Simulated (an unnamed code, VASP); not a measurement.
**CdTe: VASP beside the unnamed code**

```
CELL_PARAMETERS angstrom
0.00000 3.13957 3.13957
3.13957 0.00000 3.13957
3.13957 3.13957 0.00000
ATOMIC_POSITIONS crystal
Te 0.75000 0.75000 0.75000
Cd 0.00000 0.00000 0.00000
```

Alike in both runs: task single point; functional HF; k mesh 4 × 4 × 4; occupations fermi-dirac, width 0.05 eV; no spin polarisation.

```csv
,VASP,unnamed code
version,VASP 6.6.1,unnamed code
potentials or method,"VASP PAW PBE potentials, release 64 (Te, Cd)",unnamed-code PAW
plane-wave cutoff (eV),520,420
valence electrons in the cell,18,36
```

VASP gave:

```
gap on the k mesh at the Fermi level (eV) : 6.96
least direct gap on the mesh (eV)         : 6.96
pressure (GPa)                            : 10.6
```

Q: Which values does the unnamed code return?

A: gap on the k mesh at the Fermi level (eV): 7.90; least direct gap on the mesh (eV): 7.90; pressure (GPa): 13.0.

VASP's potentials were made for PBE, not for HF. One of these differences is far larger than is usual between the two programs; its cause wasn't traced. VASP's potentials hold 18 valence electrons a cell and the unnamed code's 36, so a difference there can come from the potentials and not from the codes.

The k mesh is coarse, so the values compare programs but aren't converged. Neither program's run includes spin-orbit coupling.

How long it took:

|  | VASP | unnamed code |
| --- | --- | --- |
| wall time | not given | 16 s |
| run on | 1 core | 2 threads |
| processor | AMD EPYC 7R43 (Zen 3) | Arm Neoverse V1 |
| launch command | `mpirun -np 1 vasp_std > vasp.out` | `dft run input.yaml --threads 2 --pin off --max-ram 5632MiB --backend cpu --events-out ev --progress --plain --runs-dir out` |

Each time is that of a single run on a shared host, so it is rough. A run may also have computed things that aren't shown. The unnamed code was a development build.
